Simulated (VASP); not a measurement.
**AlNi: electric field gradients with PBEsol**

AlNi:

```
CELL_PARAMETERS angstrom
2.88100 -0.01440 -0.01440
-0.01440 2.88100 -0.01440
-0.01440 -0.01440 2.88100
ATOMIC_POSITIONS crystal
Al 0.00000 0.00000 0.00000
Ni 0.50000 0.50000 0.50000
```

This cell differs from its parent crystal: equal xy, yz and zx shear strains of -1 %.

| Quantity | Value |
| --- | --- |
| Program | VASP 6.6.1 |
| Task | electric field gradients |
| Functional | PBEsol |
| Potentials or basis | VASP PAW PBE potentials, release 64 (Al, Ni) |
| Cutoff | 520 eV |
| k mesh | 13 × 13 × 13 |
| Occupations | fermi-dirac, width 0.05 eV |
| Spin | collinear spin, ferromagnetic start |
| Starting moments | [0.0, 1.5] μB |
| Dipole correction | no |
| Further INCAR settings | ALGO = Normal; EDIFF = 1e-08; NBANDS = 18 |

```json
{
  "Pressure": "-3.1 GPa",
  "Net moment": "0.00 μB per cell",
  "Largest electric field gradient by atom": "Al -2.7; Ni -3.0 V/Å²",
  "Valence electrons inside the program's atomic spheres": "Al 0.80; Ni 9.48"
}
```

Stress tensor (GPa, compression positive):
```
-3.14  1.28  1.28
 1.28 -3.14  1.28
 1.28  1.28 -3.14
```

Levels at points of the mesh, in eV from the Fermi level:
Spin up:
```tsv
k point	band 2	band 3	band 4	band 5	band 6	band 7	band 8	band 9	band 10	band 11
(0.00, 0.00, 0.00)	-3.22	-3.22	-1.55	-1.51	-1.51	5.44	5.55	5.55	8.16	8.16
```
Spin down:
| k point | band 3 | band 4 | band 5 | band 6 | band 7 | band 8 | band 9 | band 10 |
| --- | --- | --- | --- | --- | --- | --- | --- | --- |
| (0.00, 0.00, 0.00) | -3.22 | -1.55 | -1.51 | -1.51 | 5.44 | 5.55 | 5.55 | 8.16 |

Electric field gradients, principal values (V/Å²):
| atom | least | middle | greatest (by size) |
| --- | --- | --- | --- |
| 1 Al | 1.364 | 1.364 | -2.729 |
| 2 Ni | 1.503 | 1.503 | -3.006 |

Wall time 88 s on 1 thread of AMD EPYC 9R45 (Zen 5) (shared host), peak memory 0.23 GiB.

Caveat: the cell differs from its parent crystal (equal xy, yz and zx shear strains of -1 %); the cell stands under tension; the moments typed at the start vanished in this run; without QUAD_EFG the Cq values of the log hold for a quadrupole moment of 1 mb, not for the nuclei; the PAW data sets were made with another functional, which shifts forces and pressure a little.
